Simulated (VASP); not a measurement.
# Bi (P1) in VASP: single point with PBE

Aim: the single point of Bi with PBE.

Program: VASP 6.6.1. These are calculated values, not measurements. Logs are shortened: lines on timing, memory, paths and dates and some standing lists are left out, and cuts for length are marked.

**1. The cell of the first run**

The typed cell holds 4 atoms: a = 9.458 Å, b = 4.729 Å, c = 4.729 Å, α = 57.30°, β = 57.30°, γ = 57.30°.

**2. Single point, PBE**

File INCAR:

```
SYSTEM = Bi
PREC = Accurate ; ENCUT = 400
EDIFF = 1E-6 ; ISMEAR = -1
SIGMA = 0.08 ; LREAL = .FALSE.
LASPH = .TRUE. ; NELM = 120
ALGO = Normal ; ISIF = 2
LWAVE = .FALSE. ; LCHARG = .FALSE.
GGA = PE ; NBANDS = 38
GGA_COMPAT = .FALSE.
```

File KPOINTS:

```
Automatic mesh
0
G
  3 5 5
  0 0 0
```

File POSCAR:

```
Bi
1.0
    4.5350000000      2.6182834708      7.8760000000
   -2.2675000000      1.3091417354      3.9380000000
    0.0000000000     -2.6182834708      3.9380000000
Bi
4
Direct
    0.1105179852      0.2201442394      0.2687235485
    0.6223801625      0.2052291233      0.2524397034
    0.3942989997      0.7948140964      0.7296008550
    0.8728028863      0.7798126083      0.7492357583
```

Potentials or basis: VASP PAW PBE potentials, release 64 (Bi_d).

Started as:

```console
$ cat potpaw_PBE.64/Bi_d/POTCAR > POTCAR
$ mpirun -np 1 vasp_std > vasp.out
```

OUTCAR:

```text
SYSTEM = Bi
   PREC = Accurate
   ENCUT = 400
   EDIFF = 1E-6
   ISMEAR = -1
   LREAL = .FALSE.
   LASPH = .TRUE.
   NELM = 120
   ISIF = 2
   GGA = PE

 ion  position               nearest neighbor table
   1  0.111  0.220  0.269-   4 3.00   3 3.17   4 3.26   3 3.43   4 3.43   3 3.75
   2  0.622  0.205  0.252-   3 2.84   4 3.04   3 3.22   4 3.31   4 3.54   3 3.54
   3  0.394  0.795  0.730-   2 2.84   1 3.17   2 3.22   1 3.43   2 3.54   1 3.75
   4  0.873  0.780  0.749-   1 3.00   2 3.04   1 3.26   2 3.31   1 3.43   2 3.54

  LATTYP: Found a base centered monoclinic cell.
 ALAT       =     8.2998062829
 B/A-ratio  =     0.5463982948
 C/A-ratio  =     0.9463896077
 COS(beta)  =    -0.3154632026

  Lattice vectors:

 A1 = (  -2.2675000000,   1.3091417354,   3.9380000000)
 A2 = (   0.0000000000,  -2.6182834708,   3.9380000000)
 A3 = (   6.8025000000,   3.9274252062,   0.0000000000)

Analysis of symmetry for initial positions (statically):
=====================================================================
 Subroutine PRICEL returns:
 Original cell was already a primitive cell.

 Routine SETGRP: Setting up the symmetry group for a
 base centered monoclinic supercell.

 Subroutine GETGRP returns: Found  1 space group operations
 (whereof  1 operations were pure point group operations)
 out of a pool of  4 trial point group operations.

The static configuration has the point symmetry C_1 .

Analysis of symmetry for dynamics (positions and initial velocities):
=====================================================================
 Subroutine PRICEL returns:
 Original cell was already a primitive cell.

 Routine SETGRP: Setting up the symmetry group for a
 base centered monoclinic supercell.

 Subroutine GETGRP returns: Found  1 space group operations
 (whereof  1 operations were pure point group operations)
 out of a pool of  4 trial point group operations.

The dynamic configuration has the point symmetry C_1 .

 Subroutine INISYM returns: Found  1 space group operations
 (whereof  1 operations are pure point group operations),
 and found     1 'primitive' translations

----------------------------------------------------------------------------------------

                                     Primitive cell

  volume of cell :     140.2784

  direct lattice vectors                    reciprocal lattice vectors
     4.535000000  2.618283471  7.876000000     0.110253583  0.063654936  0.042322668
    -2.267500000  1.309141735  3.938000000    -0.220507166  0.127309872  0.084645336
     0.000000000 -2.618283471  3.938000000     0.000000000 -0.254619744  0.084645336

  length of vectors
     9.457960104  4.728980052  4.728980052     0.134160395  0.268320791  0.268320791

  position of ions in fractional coordinates (direct lattice)
     0.110517985  0.220144239  0.268723548
     0.622380163  0.205229123  0.252439703
     0.394299000  0.794814096  0.729600855
     0.872802886  0.779812608  0.749235758

  ion indices of the primitive-cell ions
   primitive index   ion index
                 1           1
                 2           2
                 3           3
                 4           4

----------------------------------------------------------------------------------------

 KPOINTS: Automatic mesh

Automatic generation of k-mesh.
 Grid dimensions read from file:
 generate k-points for:    3    5    5

 Generating k-lattice:

  Cartesian coordinates                     Fractional coordinates (reciprocal lattice)
     0.036751194  0.021218312  0.014107556     0.333333333 -0.000000000  0.000000000
    -0.044101433  0.025461974  0.016929067    -0.000000000  0.200000000  0.000000000
     0.000000000 -0.050923949  0.016929067     0.000000000  0.000000000  0.200000000

  Length of vectors
     0.044720132  0.053664158  0.053664158

  Shift w.r.t. Gamma in fractional coordinates (k-lattice)
     0.000000000  0.000000000  0.000000000

 Subroutine IBZKPT returns following result:
 ===========================================

 Found     38 irreducible k-points:

 Following reciprocal coordinates:
            Coordinates               Weight
  0.000000  0.000000  0.000000      1.000000
  0.333333  0.000000  0.000000      2.000000
 -0.000000  0.200000  0.000000      2.000000
  0.000000  0.000000 -0.200000      2.000000
  0.333333  0.200000  0.000000      2.000000
 -0.333333 -0.000000 -0.200000      2.000000
[... 16 lines left out ...]
  0.333333 -0.200000 -0.400000      2.000000
  0.000000 -0.400000  0.200000      2.000000
 [... further k-points ...]
   k-points           NKPTS =     38   k-points in BZ     NKDIM =     38   number of bands    NBANDS=     38
   number of dos      NEDOS =    301   number of ions     NIONS =      4
   total plane-waves  NPLWV =  65536
   dimension x,y,z NGX =    64 NGY =   32 NGZ =   32
   dimension x,y,z NGXF=   128 NGYF=   64 NGZF=   64
   ions per type =               4
   NGX,Y,Z   is equivalent  to a cutoff of  11.25, 11.25, 11.25 a.u.
   NGXF,Y,Z  is equivalent  to a cutoff of  22.50, 22.50, 22.50 a.u.
 SYSTEM =  Bi
   PREC   = accura    normal or accurate (medium, high low for compatibility)
   ISTART =      0    job   : 0-new  1-cont  2-samecut
   ICHARG =      2    charge: 1-file 2-atom 10-const
   ISPIN  =      1    spin polarized calculation?
   LNONCOLLINEAR =      F non collinear calculations
   LSORBIT =      F    spin-orbit coupling
   LASPH  =      T    aspherical Exc in radial PAW
   ENCUT  =  400.0 eV  29.40 Ry    5.42 a.u.  15.42  7.71  7.71*2*pi/ulx,y,z
   NELM   =    120;   NELMIN=  2; NELMDL= -5     # of ELM steps
   EDIFF  = 0.1E-05   stopping-criterion for ELM
   LREAL  =      F    real-space projection
   EDIFFG = 0.1E-04   stopping-criterion for IOM
   NSW    =      0    number of steps for IOM
   IBRION =     -1    ionic relax: 0-MD 1-quasi-New 2-CG
   NFREE  =      0    steps in history (QN), initial steepest desc. (CG)
   ISIF   =      2    stress and relaxation
   ISYM   =      2    0-nonsym 1-usesym 2-fastsym
   POTIM  = 0.5000    time-step for ionic-motion
   TEBEG  =    0.0;   TEEND  =   0.0 temperature during run
   PSTRESS=    0.0 pullay stress
   NELECT =      60.0000    total number of electrons
   NUPDOWN=      -1.0000    fix difference up-down
   EMIN   =  10.00;   EMAX   =-10.00  energy-range for DOS
   EFERMI =   0.00;   METHOD = LEGACY
   ISMEAR =    -1;   SIGMA  =   0.08  broadening in eV -4-tet -1-fermi 0-gaus
   EFERMI_NEDOS =   21; number of points for ismear=-14 and -15
   IALGO  =     38    algorithm
   IMIX   =      4    mixing-type and parameters
     AMIX     =   0.40;   BMIX     =  1.00
     AMIX_MAG =   1.60;   BMIX_MAG =  1.00
  volume/ion in A,a.u.               =      35.07       236.66
  Fermi-wavevector in a.u.,A,eV,Ry     =   1.233469  2.330919 20.700530  1.521446
  Thomas-Fermi vector in A             =   2.368198
   LORBIT       =      0    0 simple, 1 ext, 2 COOP (PROOUT), +10 PAW based schemes
   GGA     = PE    functional components
   LHFCALC =     F    Hartree Fock is set to
   AEXX    =    0.0000 exact exchange contribution
   IVDW    =     0    specifies the selected vdW correction
   LEPSILON=     F    determine dielectric tensor
   LRPA    =     F    only Hartree local field effects (RPA)
 non-spin polarized calculation
  energy-cutoff  :      400.00
  volume of cell :      140.28
 maximum number of plane-waves:      2560
 NGX is ok and might be reduce to    64

 number of electron      59.9999992 magnetization

 Free energy of the ion-electron system (eV)
  ---------------------------------------------------
  ext. energy  EPLUGINS =         0.00000000
  ---------------------------------------------------
  free energy    TOTEN  =       -15.32916708 eV

  energy without entropy =      -15.30873234  energy(sigma->0) =      -15.31894971

 E-fermi :   6.4502     XC(G=0):  -9.5431

 val. band max:        6.4284500982   @ k =  -0.3333  -0.2000  -0.4000
 cond. band min:       6.5575516673   @ k =   0.0000   0.0000  -0.4000
 fundamental gap:      0.1291015692
 Fermi energy:         6.4502496975

 k-point     1 :       0.0000    0.0000    0.0000
  band No.  band energies     occupation
      1     -16.6694      2.00000
      2     -16.5605      2.00000
      3     -16.4953      2.00000
      4     -16.4569      2.00000
      5     -16.4508      2.00000
      6     -16.4157      2.00000
[... 30 lines left out ...]
     37      11.8855      0.00000
     38      12.1231      0.00000

 k-point     2 :       0.3333    0.0000    0.0000
  band No.  band energies     occupation
      1     -16.6611      2.00000
      2     -16.5505      2.00000
      3     -16.5140      2.00000
      4     -16.4637      2.00000
      5     -16.4447      2.00000
      6     -16.4255      2.00000
[... 30 lines left out ...]
     37      11.3792      0.00000
     38      12.0133      0.00000

 k-point     3 :      -0.0000    0.2000    0.0000
  band No.  band energies     occupation
      1     -16.6490      2.00000
      2     -16.5402      2.00000
      3     -16.4883      2.00000
      4     -16.4534      2.00000
      5     -16.4368      2.00000
      6     -16.4305      2.00000
[... 30 lines left out ...]
     37      11.4364      0.00000
     38      11.9068      0.00000

 k-point     4 :       0.0000    0.0000   -0.2000
  band No.  band energies     occupation
      1     -16.6538      2.00000
      2     -16.5481      2.00000
      3     -16.5035      2.00000
      4     -16.4419      2.00000
      5     -16.4334      2.00000
      6     -16.4039      2.00000
[... 30 lines left out ...]
     37      11.4209      0.00000
     38      11.7751      0.00000
[... 703 lines left out ...]
      4     -16.4393      2.00000
      5     -16.4263      2.00000
      6     -16.4104      2.00000
[... 30 lines left out ...]
     37      11.1228      0.00000
     38      11.7537      0.00000

 k-point    23 :       0.3333   -0.2000   -0.4000
  band No.  band energies     occupation
      1     -16.6507      2.00000
      2     -16.5389      2.00000
      3     -16.4527      2.00000
      4     -16.4462      2.00000
      5     -16.4255      2.00000
      6     -16.3836      2.00000
[... 30 lines left out ...]
     37      11.2979      0.00000
     38      12.1297      0.00000

 k-point    24 :       0.0000   -0.4000    0.2000
  band No.  band energies     occupation
      1     -16.6161      2.00000
      2     -16.5203      2.00000
      3     -16.4730      2.00000
      4     -16.4275      2.00000
      5     -16.4161      2.00000
      6     -16.4094      2.00000
[... 30 lines left out ...]
     37      12.3353      0.00000
     38      12.9736      0.00000

 [... further k-points ...]

------------------------ aborting loop because EDIFF is reached ----------------------------------------

  FORCE on cell =-STRESS in cart. coord.  units (eV):
  Direction    XX          YY          ZZ          XY          YZ          ZX
  --------------------------------------------------------------------------------------
  -------------------------------------------------------------------------------------
  Total        0.8590336      4.0585450      2.0169063      0.3064059      2.3393184     -0.9660985
  in kB        9.8113734     46.3542994     23.0359104      3.4995873     26.7183108    -11.0342054
  external PRESSURE =      26.4005277 kB  Pullay stress =       0.0000000 kB

 VOLUME and BASIS-vectors are now :
 -----------------------------------------------------------------------------
  energy-cutoff  :      400.00
  volume of cell :      140.28
      direct lattice vectors                 reciprocal lattice vectors
     4.535000000  2.618283471  7.876000000     0.110253583  0.063654936  0.042322668
    -2.267500000  1.309141735  3.938000000    -0.220507166  0.127309872  0.084645336
     0.000000000 -2.618283471  3.938000000     0.000000000 -0.254619744  0.084645336

 POSITION                                       TOTAL-FORCE (eV/Angst)
 -----------------------------------------------------------------------------------
      0.00202     -0.12603      2.79560         0.136258      0.349225      0.013864
      2.35714      1.23728      6.70417        -0.324841      0.805745      0.735741
     -0.01409      0.16261      9.10865        -0.239117     -1.175003     -0.766620
      2.18994      1.34442     12.89559         0.427700      0.020033      0.017015
 -----------------------------------------------------------------------------------
    total drift:                               -0.000231     -0.000439     -0.000047

  FREE ENERGIE OF THE ION-ELECTRON SYSTEM (eV)
  ---------------------------------------------------
  free  energy   TOTEN  =       -15.3291670763 eV

  energy  without entropy=      -15.3087323396  energy(sigma->0) =      -15.31894971
```

Wall time 3.4 min (1 thread of Intel Xeon 8259CL, shared host); peak memory 0.27 GiB.

What came out:

| Property | Result |
| --- | --- |
| Free energy | -15.3292 eV |
| Pressure | 2.6 GPa |
| Largest force | 1.423 eV/Å |
| Band gap on the k mesh | zero (bands 30 and 31 overlap by 0.20 eV) |

Forces in eV/Å, atoms in the order of the input:
```
Bi   0.136  0.349  0.014
Bi  -0.325  0.806  0.736
Bi  -0.239 -1.175 -0.767
Bi   0.428  0.020  0.017
```

Levels at points of the mesh, in eV from the Fermi level:
| k point | band 28 | band 29 | band 30 | band 31 | band 32 | band 33 |
| --- | --- | --- | --- | --- | --- | --- |
| (0.00, 0.00, 0.00) | -1.22 | -1.04 | -0.53 | -0.22 | 0.44 | 1.15 |

Caveat: spin-orbit coupling is left out, which moves the levels of the heavy elements; forces of over 1 eV/Å act on the atoms, so gaps and moduli don't describe the material at rest.

The gap in the log of VASP goes by the Fermi energy; the results here count the filled bands.